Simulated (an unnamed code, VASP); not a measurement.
## Hf3TiN4: VASP beside the unnamed code

The input INCAR:

```
SYSTEM = Hf3TiN4
PREC = Accurate ; ENCUT = 520
EDIFF = 1E-6 ; ISMEAR = 0
SIGMA = 0.1 ; LREAL = .False.
LASPH = .True. ; NELM = 80
ALGO = Normal ; ISIF = 2
LWAVE = .False. ; LCHARG = .False.
GGA = PE ; NBANDS = 41
```

The input KPOINTS:

```
Automatic mesh
0
Gamma
  8 8 8
  0 0 0
```

POSCAR

```
Hf3TiN4
1.0
    4.6354171093      0.0000000000      0.0000000000
    0.0000000000      4.6354171093      0.0000000000
    0.0000000000      0.0000000000      4.6354171093
Hf Ti N
3 1 4
Direct
    0.5000000000      0.0000000000      0.0000000000
    0.0000000000      0.0000000000      0.5000000000
    0.0000000000      0.5000000000      0.0000000000
    0.5000000000      0.5000000000      0.5000000000
    0.0000000000      0.5000000000      0.5000000000
    0.5000000000      0.5000000000      0.0000000000
    0.0000000000      0.0000000000      0.0000000000
    0.5000000000      0.0000000000      0.5000000000
```

Input for the unnamed code:

```yaml
crystal:
  lattice:
    - [4.6354171093, 0.0, 0.0]
    - [0.0, 4.6354171093, 0.0]
    - [0.0, 0.0, 4.6354171093]
  atoms:
    - { symbol: Hf, position: [0.5, 0.0, 0.0] }
    - { symbol: Hf, position: [0.0, 0.0, 0.5] }
    - { symbol: Hf, position: [0.0, 0.5, 0.0] }
    - { symbol: Ti, position: [0.5, 0.5, 0.5] }
    - { symbol: "N", position: [0.0, 0.5, 0.5] }
    - { symbol: "N", position: [0.5, 0.5, 0.0] }
    - { symbol: "N", position: [0.0, 0.0, 0.0] }
    - { symbol: "N", position: [0.5, 0.0, 0.5] }
basis:
  ecutwfc: 420
kpoints:
  mp_grid: { grid: [8, 8, 8] }
hamiltonian:
  xc: pbe
scf:
  occupations: { method: gaussian, width: 0.1 }
output:
  forces: true
  stress: true
  eigenvalues: true
```

Alike in both runs: task single point; functional PBE; k mesh 8 × 8 × 8; occupations gaussian, width 0.1 eV; no spin polarisation.

|  | VASP | unnamed code |
| --- | --- | --- |
| version | VASP 6.6.1 | unnamed code |
| potentials or method | VASP PAW PBE potentials, release 64 (Hf_pv, Ti_sv, N) | scalar-relativistic, plane waves, PAW |
| plane-wave cutoff (eV) | 520 | 420 |
| valence electrons in the cell | 62 | 110 |

```csv
,VASP,unnamed code,unnamed code less VASP
gap on the k mesh at the Fermi level (eV),none,none,-
pressure (GPa),-22.0,-20.4,+1.57
```

A gap of «none» marks a metal or a gap that the smearing closes. VASP's potentials hold 62 valence electrons a cell and the unnamed code's 110, so a difference there can come from the potentials and not from the codes.

Spin-orbit coupling is off throughout.

Cost of the runs:

|  | VASP | unnamed code |
| --- | --- | --- |
| wall time | not given | 4.3 s |
| run on | 1 core | 4 threads |
| processor | Intel Xeon Platinum 8124M (Skylake/Cascade Lake) | Arm Neoverse V1 |
| launch command | `mpirun -np 1 vasp_std > vasp.out` | `dft run input.yaml --threads 4 --pin off --max-ram 8192MiB --backend cpu --events-out ev --progress --plain --runs-dir out` |

Each run was timed once on a shared host, so it is rough. A time includes anything else that the run computed. The unnamed code was a development build. These times show the scale of the cost.
